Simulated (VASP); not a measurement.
Crystal: AgF.

```
CELL_PARAMETERS angstrom
2.97564 0.00000 0.00000
0.00000 2.97564 0.00000
0.00000 0.00000 2.97564
ATOMIC_POSITIONS crystal
Ag 0.00000 0.00000 0.00000
F 0.50000 0.50000 0.50000
```

Program: VASP 6.6.1. Alike in all runs: task single point; potentials or basis VASP PAW PBE potentials, release 64 (Ag, F); no spin polarisation; cell as given.

Order these runs on this cell by their pressure, lowest first.
A. level PBE; k mesh 2 × 2 × 2; cutoff (eV) 600; smearing fermi-dirac 0.02 eV
B. level PBE; k mesh 6 × 6 × 6; cutoff (eV) 600; smearing gaussian 0.2 eV
C. level HSE06; k mesh 4 × 4 × 4; cutoff (eV) 520; smearing fermi-dirac 0.02 eV; grid for exact exchange (PRECFOCK) Normal; share of exact exchange 0.25; screening parameter 0.2079 1/Å

C (3.2 GPa), B (4.7 GPa), A (10.5 GPa).

Caveats: some runs use coarse meshes; the structure was generated, so it needn't be the stable form of AgF; the cell stands under pressure (at least some runs); the PAW data sets were made with another functional, which shifts forces and pressure a little (at least some runs).

Wall times with 2 atoms in the input: PBE single point (2 runs), 4.8 to 6.2 s each on one MPI rank of Intel Xeon (Emerald Rapids); HSE06 single point, 4.9 min on one MPI rank of Intel Xeon 8481C. Launch command: `mpirun -np 1 vasp_std > vasp.out`. This isn't a like-for-like benchmark. The hosts were shared with other jobs, which can slow a run.
